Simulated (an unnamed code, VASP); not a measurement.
Two plane-wave programs on Ni

INCAR

```
SYSTEM = Ni
  ALGO = Normal
  EDIFF = 1E-6
  ENCUT = 520
  ISIF = 2
  ISMEAR = -1
  ISPIN = 2
  LASPH = .True.
  LCHARG = .False.
  LMAXMIX = 4
  LORBIT = 11
  LREAL = .False.
  LWAVE = .False.
  MAGMOM = 1.5 1.5 1.5 1.5
  NBANDS = 32
  NELM = 150
  PREC = Accurate
  SIGMA = 0.1
```

Contents of KPOINTS:

```
k-points
0
Gamma
  9 9 9
  0 0 0
```

POSCAR

```
Ni
1.0
    3.5238700000      0.0000000000      0.0000000000
    0.0000000000      3.5238700000      0.0000000000
    0.0000000000      0.0000000000      3.5238700000
Ni
4
Direct
    0.0000000000      0.0000000000      0.0000000000
    0.5000000000      0.5000000000      0.0000000000
    0.5000000000      0.0000000000      0.5000000000
    0.0000000000      0.5000000000      0.5000000000
```

Input for the unnamed code:

```yaml
crystal:
  lattice:
    - [3.52387, 0.0, 0.0]
    - [0.0, 3.52387, 0.0]
    - [0.0, 0.0, 3.52387]
  atoms:
    - { symbol: Ni, position: [0.0, 0.0, 0.0], spin: 1.5 }
    - { symbol: Ni, position: [0.5, 0.5, 0.0], spin: 1.5 }
    - { symbol: Ni, position: [0.5, 0.0, 0.5], spin: 1.5 }
    - { symbol: Ni, position: [0.0, 0.5, 0.5], spin: 1.5 }
magnetization:
  spin_polarized: true
kpoints:
  mp_grid: { grid: [9, 9, 9] }
scf:
  occupations: { method: fermi_dirac, width: 0.1 }
  lower_state_search: "off"
hamiltonian:
  xc: lda
  pseudopotentials: { kind: paw }
output:
  forces: true
  stress: true
  eigenvalues: true
  populations: true
```

Alike in both runs: task single point; functional LDA; k mesh 9 × 9 × 9; occupations fermi-dirac, width 0.1 eV; collinear spin.

|  | VASP | unnamed code |
| --- | --- | --- |
| version | VASP 6.6.1 | unnamed code |
| potentials or method | VASP PAW LDA potentials, release 64 (Ni) | PAW with the unnamed code's default frozen-core files, scalar-relativistic |
| plane-wave cutoff (eV) | 520 | 420 |
| valence electrons in the cell | 40 | 72 |

The unnamed code gave:

- pressure (GPa): -17.6
- net moment per atom (μB): 0.60
- size of the moment on the site where the two differ most (μB): 0.62

**Question.** Estimate VASP's values.

**Answer.** Pressure (GPa): -17.5; net moment per atom (μB): 0.58; size of the moment on the site where the two differ most (μB): 0.58.

LDA's correlation is that of Perdew and Zunger in VASP and of Perdew and Wang (1992) in the unnamed code. Site moments also hang on the region over which each program counts them. VASP's potentials hold 40 valence electrons a cell and the unnamed code's 72, so a difference there can come from the potentials and not from the codes.

Cost of the runs:

|  | unnamed code | VASP |
| --- | --- | --- |
| wall time | 5.9 s | not given |
| run on | 2 threads | 1 core |
| processor | Arm Neoverse V2 | Intel Xeon Platinum 8375C (Ice Lake) |
| launch command | `dft run input.yaml --threads 2 --pin off --max-ram 6144MiB --backend cpu --events-out ev --progress --plain --runs-dir out` | `mpirun -np 1 vasp_std > vasp.out` |

Each time is that of a single run on a host shared with other jobs, which can slow it. A time includes anything else that the run computed. The unnamed code was a development build. These times show the scale of the cost.
